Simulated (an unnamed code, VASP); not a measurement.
**Two plane-wave programs on YN**

File INCAR:

```
SYSTEM = YN
  PREC = Accurate
  ENCUT = 520
  EDIFF = 1E-7
  ISMEAR = -1
  SIGMA = 0.02
  LREAL = .FALSE.
  LASPH = .TRUE.
  NELM = 100
  ALGO = Normal
  ISIF = 2
  LWAVE = .FALSE.
  LCHARG = .FALSE.
  GGA = PE
  NBANDS = 15
```

The input KPOINTS:

```
regular mesh
0
G
  8 8 8
  0 0 0
```

POSCAR

```
YN
1.0
    0.0000000000      2.6337218759      2.7164207428
    2.6337218759      0.0000000000      2.7164207428
    2.6337218759      2.6337218759      0.0000000000
Y N
1 1
Direct
    0.0000000000      0.0000000000      0.0000000000
    0.2500000000      0.2500000000      0.2500000000
```

Input for the unnamed code:

```yaml
crystal:
  lattice:
    - [0.0, 2.6337218759, 2.7164207428]
    - [2.6337218759, 0.0, 2.7164207428]
    - [2.6337218759, 2.6337218759, 0.0]
  atoms:
    - { symbol: "Y", position: [0.0, 0.0, 0.0] }
    - { symbol: "N", position: [0.25, 0.25, 0.25] }
kpoints:
  mp_grid: { grid: [8, 8, 8] }
  band_path:
    path:
      - [0.0, 0.0, 0.0]
      - [-0.5, -0.5, 0.0]
      - [-0.375, -0.375, 0.25]
      - [-0.375, 0.0, 0.375]
      - [0.0, 0.0, 0.5]
      - [-0.5, -0.25, 0.25]
    npoints: 1
hamiltonian:
  xc: pbe
scf:
  occupations: { method: fermi_dirac, width: 0.02 }
  n_extra_bands: 4
output:
  forces: true
  stress: true
  eigenvalues: true
```

Change from the starting cell: uniaxial_z strain +3.1%.

Alike in both runs: task single point; functional PBE; k mesh 8 × 8 × 8; occupations fermi-dirac, width 0.02 eV; no spin polarisation.

|  | VASP | unnamed code |
| --- | --- | --- |
| version | VASP 6.6.1 | unnamed code |
| potentials or method | VASP PAW PBE potentials, release 64 (Y_sv, N) | plane waves, PAW |
| plane-wave cutoff (eV) | 520 | 420 |
| valence electrons in the cell | 16 | 16 |

VASP gave:

| Item | Value |
| --- | --- |
| gap on the k mesh at the Fermi level (eV) | 1.95 |
| pressure (GPa) | -2.8 |
| traceless stress, the component that is largest in VASP (GPa) | -0.87 |

**Question.** Which values does the unnamed code return?

**Answer.** gap on the k mesh at the Fermi level (eV): 1.97; pressure (GPa): -2.7; traceless stress, the component that is largest in VASP (GPa): -0.87.
